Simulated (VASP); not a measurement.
# AlN (P6_3mc) in VASP: single point with PBE+D3(BJ)

Aim: the single point of AlN with PBE+D3(BJ).

All numbers are computed with VASP 6.6.1; they aren't measurements. Logs are shortened: lines on timing, memory, paths and dates and some standing lists are left out, and cuts for length are marked.

### Step 1. The cell of the first run

The structure is hexagonal, space group P6_3mc (No. 186). Conventional cell: a = 3.130 Å, b = 3.130 Å, c = 5.017 Å, α = 90.00°, β = 90.00°, γ = 120.00°. Al (site symmetry 3m) has 4 N at 1.90 to 1.91 Å within 2.5 Å. N (site symmetry 3m) has 4 Al at 1.90 to 1.91 Å within 2.5 Å.

### Step 2. Single point, PBE+D3(BJ)

File INCAR:

```
PREC = Accurate
ENCUT = 600
EDIFF = 1E-6
ISMEAR = -4
SIGMA = 0.05
LREAL = False
LASPH = True
NELM = 120
ALGO = Normal
ISIF = 2
LWAVE = False
LCHARG = True
GGA = PE
IVDW = 12
LELF = True
LVHAR = True
NBANDS = 16
GGA_COMPAT = False
```

File KPOINTS:

```
Automatic mesh
0
Gamma
  9 9 6
```

File POSCAR:

```
AlN
1.0
    3.1298889828      0.0000000000      0.0000000000
   -1.5649444914      2.7105633702      0.0000000000
    0.0000000000      0.0000000000      5.0169562961
Al N
2 2
Direct
    0.3333333333      0.6666666667      0.0017290859
    0.6666666667      0.3333333333      0.5017290859
    0.3333333333      0.6666666667      0.3832709141
    0.6666666667      0.3333333333      0.8832709141
```

Potentials or basis: VASP PAW PBE potentials, release 64 (Al, N).

The run is started by

```sh
cat potpaw_PBE.64/Al/POTCAR potpaw_PBE.64/N/POTCAR > POTCAR
mpirun -np 1 vasp_std > vasp.out
```

OUTCAR:

```text
PREC = Accurate
   ENCUT = 600
   EDIFF = 1E-6
   ISMEAR = -4
   LREAL = False
   LASPH = True
   NELM = 120
   ISIF = 2
   GGA = PE
   IVDW = 12
 IVDW          = 12

 ion  position               nearest neighbor table
   1  0.333  0.667  0.002-   4 1.90   4 1.90   4 1.90   3 1.91   2 3.09   2 3.09   2 3.09   2 3.09
                             2 3.09   2 3.09
   2  0.667  0.333  0.502-   3 1.90   3 1.90   3 1.90   4 1.91   1 3.09   1 3.09   1 3.09   1 3.09
                             1 3.09   1 3.09
   3  0.333  0.667  0.383-   2 1.90   2 1.90   2 1.90   1 1.91
   4  0.667  0.333  0.883-   1 1.90   1 1.90   1 1.90   2 1.91

  LATTYP: Found a hexagonal cell.
 ALAT       =     3.1298889828
 C/A-ratio  =     1.6029182900

  Lattice vectors:

 A1 = (   3.1298889828,   0.0000000000,   0.0000000000)
 A2 = (  -1.5649444914,   2.7105633702,   0.0000000000)
 A3 = (   0.0000000000,   0.0000000000,   5.0169562961)

Analysis of symmetry for initial positions (statically):
=====================================================================
 Subroutine PRICEL returns:
 Original cell was already a primitive cell.

 Routine SETGRP: Setting up the symmetry group for a
 hexagonal supercell.

 Subroutine GETGRP returns: Found 12 space group operations
 (whereof  6 operations were pure point group operations)
 out of a pool of 24 trial point group operations.

The static configuration has the point symmetry C_3v.
 The point group associated with its full space group is C_6v.

Analysis of symmetry for dynamics (positions and initial velocities):
=====================================================================
 Subroutine PRICEL returns:
 Original cell was already a primitive cell.

 Routine SETGRP: Setting up the symmetry group for a
 hexagonal supercell.

 Subroutine GETGRP returns: Found 12 space group operations
 (whereof  6 operations were pure point group operations)
 out of a pool of 24 trial point group operations.

The dynamic configuration has the point symmetry C_3v.
 The point group associated with its full space group is C_6v.

 Subroutine INISYM returns: Found 12 space group operations
 (whereof  6 operations are pure point group operations),
 and found     1 'primitive' translations

----------------------------------------------------------------------------------------

                                     Primitive cell

  volume of cell :      42.5627
[... 97 lines left out ...]
   EDIFFG = 0.1E-04   stopping-criterion for IOM
   NSW    =      0    number of steps for IOM
   IBRION =     -1    ionic relax: 0-MD 1-quasi-New 2-CG
   NFREE  =      0    steps in history (QN), initial steepest desc. (CG)
   ISIF   =      2    stress and relaxation
   ISYM   =      2    0-nonsym 1-usesym 2-fastsym
   POTIM  = 0.5000    time-step for ionic-motion
   TEBEG  =    0.0;   TEEND  =   0.0 temperature during run
   PSTRESS=    0.0 pullay stress
   NELECT =      16.0000    total number of electrons
   NUPDOWN=      -1.0000    fix difference up-down
   EMIN   =  10.00;   EMAX   =-10.00  energy-range for DOS
   EFERMI =   0.00;   METHOD = LEGACY
   ISMEAR =    -4;   SIGMA  =   0.05  broadening in eV -4-tet -1-fermi 0-gaus
   EFERMI_NEDOS =   21; number of points for ismear=-14 and -15
   IALGO  =     38    algorithm
   IMIX   =      4    mixing-type and parameters
     AMIX     =   0.40;   BMIX     =  1.00
     AMIX_MAG =   1.60;   BMIX_MAG =  1.00
  volume/ion in A,a.u.               =      10.64        71.81
  Fermi-wavevector in a.u.,A,eV,Ry     =   1.181513  2.232736 18.993370  1.395973
  Thomas-Fermi vector in A             =   2.317785
   LORBIT       =      0    0 simple, 1 ext, 2 COOP (PROOUT), +10 PAW based schemes
   GGA     = PE    functional components
   LHFCALC =     F    Hartree Fock is set to
   AEXX    =    0.0000 exact exchange contribution
   IVDW    =    12    specifies the selected vdW correction
   LEPSILON=     F    determine dielectric tensor
   LRPA    =     F    only Hartree local field effects (RPA)
 non-spin polarized calculation
 Fermi weights with tetrahedron method witout Bloechl corrections
  energy-cutoff  :      600.00
  volume of cell :       42.56
 maximum number of plane-waves:      1448
 NGX is ok and might be reduce to    28

 number of electron      16.0000000 magnetization

 Free energy of the ion-electron system (eV)
  ---------------------------------------------------
  ext. energy  EPLUGINS =         0.00000000
  ---------------------------------------------------
  free energy    TOTEN  =       -29.78356410 eV

  energy without entropy =      -29.78356410  energy(sigma->0) =      -29.78356410

 E-fermi :   6.0268     XC(G=0): -10.8288

 val. band max:        5.9685221134   @ k =   0.0000   0.0000   0.0000
 cond. band min:      10.0153204413   @ k =   0.0000   0.0000   0.0000
 fundamental gap:      4.0467983279
 Fermi energy:         6.0268073670

 k-point     1 :       0.0000    0.0000    0.0000
  band No.  band energies     occupation
      1      -9.1026      2.00000
      2      -7.0183      2.00000
      3       0.0608      2.00000
      4       5.1221      2.00000
      5       5.1221      2.00000
      6       5.7651      2.00000
[... 433 lines left out ...]
      3       1.3529      2.00000
      4       1.8355      2.00000
      5       1.8355      2.00000
      6       3.3256      2.00000
[... 8 lines left out ...]
     15      18.9202      0.00000
     16      20.8048      0.00000

 [... further k-points ...]

------------------------ aborting loop because EDIFF is reached ----------------------------------------

 Edisp (eV)   -1.05351

 E8    (eV) :    -0.4114

  FORCE on cell =-STRESS in cart. coord.  units (eV):
  Direction    XX          YY          ZZ          XY          YZ          ZX
  --------------------------------------------------------------------------------------
  -------------------------------------------------------------------------------------
  Total      -1.17916    -1.17916    -1.14295     0.00000    -0.00000     0.00000
  in kB     -44.38691   -44.38691   -43.02399     0.00000    -0.00000     0.00000
  external pressure =      -43.93 kB  Pullay stress =        0.00 kB

 VOLUME and BASIS-vectors are now :
 -----------------------------------------------------------------------------
  energy-cutoff  :      600.00
  volume of cell :       42.56
      direct lattice vectors                 reciprocal lattice vectors
     3.129888983  0.000000000  0.000000000     0.319500150  0.184463498  0.000000000
    -1.564944491  2.710563370  0.000000000     0.000000000  0.368926995  0.000000000
     0.000000000  0.000000000  5.016956296     0.000000000  0.000000000  0.199324041

 POSITION                                       TOTAL-FORCE (eV/Angst)
 -----------------------------------------------------------------------------------
     -0.00000      1.80704      0.00867        -0.000000      0.000000      0.000241
      1.56494      0.90352      2.51715        -0.000000     -0.000000      0.000241
     -0.00000      1.80704      1.92285         0.000000      0.000000     -0.000241
      1.56494      0.90352      4.43133         0.000000     -0.000000     -0.000241
 -----------------------------------------------------------------------------------
    total drift:                               -0.000000      0.000000      0.000695

  FREE ENERGIE OF THE ION-ELECTRON SYSTEM (eV)
  ---------------------------------------------------
  free  energy   TOTEN  =       -30.8370745268 eV

  energy  without entropy=      -30.8370745268  energy(sigma->0) =      -30.83707453
```

stdout:

```text
POSCAR found type information on POSCAR AlN
 POSCAR found :  2 types and       4 ions
 scaLAPACK will be used
 LDA part: xc-table for (Slater+PW92), standard interpolation
 POSCAR, INCAR and KPOINTS ok, starting setup
 FFT: planning ... GRIDC
 FFT: planning ... GRID_SOFT
 FFT: planning ... GRID
 WAVECAR not read
 entering main loop
```

Wall time 30 s (1 thread of Intel Xeon 8481C, shared host); peak memory 0.2 GiB.

What came out:

- Free energy: -30.8371 eV
- Pressure: -4.4 GPa
- Band gap on the k mesh: 4.05 eV
- Dispersion energy per atom: -0.263 eV

Caveat: three body term missing; the cell stands under tension. A k mesh can miss the band edges.
